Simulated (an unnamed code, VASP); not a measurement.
# Two plane-wave programs on HgTe

```xyz
6
Lattice="4.5181 0.0000 0.0000 -2.2591 3.9128 0.0000 0.0000 0.0000 10.2644" Properties=species:S:1:pos:R:3 pbc="T T T"
Hg    0.7848    1.3593    0.0000
Hg   -1.4742    2.5535    6.8430
Hg    2.9485    0.0000    3.4215
Te    1.0300    1.7840    5.1322
Te   -1.2291    2.1288    1.7107
Te    2.4581    0.0000    8.5537
```

Alike in both runs: functional PBE; dispersion D3(BJ); k mesh 6 × 6 × 4; occupations gaussian, width 0.02 eV; no spin polarisation.

The unnamed code relaxed the structure, and its values are those at the end. VASP's run is a single point on that final structure, the one shown.

|  | VASP | unnamed code |
| --- | --- | --- |
| version | VASP 6.6.1 | unnamed code |
| potentials or method | VASP PAW PBE potentials, release 64 (Hg, Te), cutoff 520 eV | scalar-relativistic, plane waves, PAW |
| valence electrons in the cell | 54 | 108 |

```tsv
	VASP	unnamed code	unnamed code less VASP
gap on the k mesh at the Fermi level (eV)	0.42	0.44	+0.016
least direct gap on the mesh (eV)	0.62	0.63	+0.011
pressure (GPa)	0.2	0.0	-0.13
rms of the force components (eV/Å)	0.012	0.001	-0.0102
```

VASP's potentials hold 54 valence electrons a cell and the unnamed code's 108, so a difference there can come from the potentials and not from the codes.

Spin-orbit coupling is off throughout.

Run times:

|  | unnamed code | VASP |
| --- | --- | --- |
| wall time | 280 s | not given |
| run on | 1 thread | 1 core |
| processor | Intel Xeon at 2.5 GHz (Skylake/Cascade Lake) | Intel Xeon 6975P-C (Granite Rapids) |
| launch command | `dft run input.yaml --threads 1 --pin off --max-ram 2560MiB --backend cpu --events-out ev --progress --plain --runs-dir out` | `mpirun -np 1 vasp_std > vasp.out` |

Each time is that of a single run on a host shared with other jobs, which can slow it. The unnamed code's time covers its whole relaxation, of 6 steps. The unnamed code was a development build. These times show the scale of the cost.
